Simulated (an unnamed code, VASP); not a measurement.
# Cs3O2: VASP beside the unnamed code

```
Cs O
1.0
     4.79024    0.00000    0.00000
    -2.39512    4.14847    0.00000
     0.00000    0.00000    7.45284
Cs O
3 2
Direct
  0.00000 0.00000 0.00000
  0.33333 0.66667 0.64500
  0.66667 0.33333 0.35500
  0.33333 0.66667 0.24500
  0.66667 0.33333 0.75500
```

Alike in both runs: task single point; functional PBE; k mesh 6 × 6 × 4; occupations gaussian, width 0.1 eV; no spin polarisation.

```csv
,VASP,unnamed code
version,VASP 6.6.1,unnamed code
potentials or method,"VASP PAW PBE potentials, release 64 (Cs_sv, O)","scalar-relativistic, plane waves, PAW"
plane-wave cutoff (eV),600,420
valence electrons in the cell,39,39
```

The unnamed code gave:

```
gap on the k mesh at the Fermi level (eV)                     : none
pressure (GPa)                                                : 1.4
traceless stress, the component that is largest in VASP (GPa) : 0.77
rms of the force components (eV/Å)                            : 0.217
```

Question: What did VASP give for the same quantities?

Answer: gap on the k mesh at the Fermi level (eV): none; pressure (GPa): 1.5; traceless stress, the component that is largest in VASP (GPa): 0.74; rms of the force components (eV/Å): 0.219.

Atom by atom the forces differ by 0.009 eV/Å (rms over components). A gap of «none» marks a metal or a gap that the smearing closes.

Spin-orbit coupling is off throughout.

Time and hardware:

|  | VASP | unnamed code |
| --- | --- | --- |
| wall time | not given | 5.8 s |
| run on | 1 core | 1 thread |
| processor | Intel Xeon 8259CL | Arm Neoverse V2 |
| launch command | `mpirun -np 1 vasp_std > vasp.out` | `dft run input.yaml --threads 1 --pin off --max-ram 2560MiB --backend cpu --events-out ev --progress --plain --runs-dir out` |

Each time is that of a single run on a host shared with other jobs, which can slow it. A time includes anything else that the run computed. The unnamed code was a development build. These times show the scale of the cost.
